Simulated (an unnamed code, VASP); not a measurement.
**Two plane-wave programs on YAl2N3**

```
CELL_PARAMETERS angstrom
2.61742 1.51117 3.74564
-2.61742 1.51117 3.74564
0.00000 -3.02234 3.74564
ATOMIC_POSITIONS crystal
Y 0.50000 0.50000 0.50000
Al 0.80270 0.80270 0.80270
Al 0.19730 0.19730 0.19730
N 0.50000 0.50000 0.00000
N 0.00000 0.50000 0.50000
N 0.50000 0.00000 0.50000
```

Alike in both runs: task relaxation of cell and atoms; functional PBE; k mesh 6 × 6 × 6; occupations gaussian, width 0.1 eV; no spin polarisation.

|  | VASP | unnamed code |
| --- | --- | --- |
| version | VASP 6.6.1 | unnamed code |
| potentials or method | VASP PAW PBE potentials, release 64 (Y_sv, Al, N) | scalar-relativistic, plane waves, PAW |
| plane-wave cutoff (eV) | 600 | 420 |
| valence electrons in the cell | 32 | 32 |

|  | VASP | unnamed code | unnamed code less VASP |
| --- | --- | --- | --- |
| gap on the k mesh at the Fermi level, each at its own relaxed structure (eV) | none | none | - |
| relaxed volume (Å³/atom) | 17.42 | 17.45 | +0.025 |
| relaxed length of the cell vector where the two differ most in proportion (Å) | 4.934 | 4.937 | +0.0031 |

A gap of «none» marks a metal or a gap that the smearing closes.

Noted on VASP's run: the volume moved by over 15 %.

Run times:

- unnamed code: 30 s of wall time on 1 thread of an AMD EPYC 7R43 (Zen 3), started by `dft run input.yaml --threads 1 --pin off --max-ram 2560MiB --backend cpu --events-out ev --progress --plain --runs-dir out`.

Each time is that of a single run on a shared host, so it is rough. The unnamed code's time covers its whole relaxation, of 10 steps. The unnamed code was a development build. These times show the scale of the cost.
